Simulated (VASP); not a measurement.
Write the native input for VASP 6.6.1 that does the following.

```
Task                   : single point
Functional             : PBE
Potentials or basis    : VASP PAW PBE potentials, release 64 (Se, Ta_pv)
Cutoff                 : 400 eV
k mesh                 : 12 × 12 × 1
Occupations            : gaussian, width 0.05 eV
Spin                   : no spin polarisation
Dipole correction      : yes
Further INCAR settings : ALGO = Normal; EDIFF = 1e-06; NBANDS = 18; NELMDL = -8
```

The structure of TaSe2 lies in POSCAR:

```
TaSe2
1.0
    3.4718081206      0.0000000000      0.0000000000
   -1.7359040603      3.0066740295      0.0000000000
    0.0000000000      0.0000000000     30.4605511623
Se Ta
2 1
Direct
    0.6666666667      0.3333333333      0.3825957955
    0.6666666667      0.3333333333      0.4926201483
    0.3333333333      0.6666666667      0.4376079532
```

One way to write it, as run:

INCAR

```
SYSTEM = TaSe2
PREC = Accurate
ENCUT = 400
EDIFF = 1E-6
ISMEAR = 0
SIGMA = 0.05
LREAL = .FALSE.
LASPH = .TRUE.
NELM = 120
ALGO = Normal
ISIF = 2
LWAVE = .FALSE.
LCHARG = .FALSE.
LDIPOL = .TRUE.
IDIPOL = 3
DIPOL = 0.5 0.5 0.438
GGA = PE
NBANDS = 18
GGA_COMPAT = .FALSE.
NELMDL = -8
```

KPOINTS

```
Automatic mesh
0
G
  12 12 1
  0 0 0
```

Potentials or basis: VASP PAW PBE potentials, release 64 (Se, Ta_pv).

Command:

```sh
$ cat potpaw_PBE.64/Se/POTCAR potpaw_PBE.64/Ta_pv/POTCAR > POTCAR
$ mpirun -np 1 vasp_std > vasp.out
```

It gave:

```
Largest force          : 0.032 eV/Å
Band gap on the k mesh : zero (an odd number of electrons rules out a gap without spin polarisation)
```

Caveat: spin-orbit coupling is left out, which moves the levels of the heavy elements; an odd number of electrons without spin polarisation forces a metal; a magnetic or distorted state may lie lower.

It took 100 s on 1 thread of Intel Xeon 8481C, with other jobs on the host, peak memory 0.34 GiB.
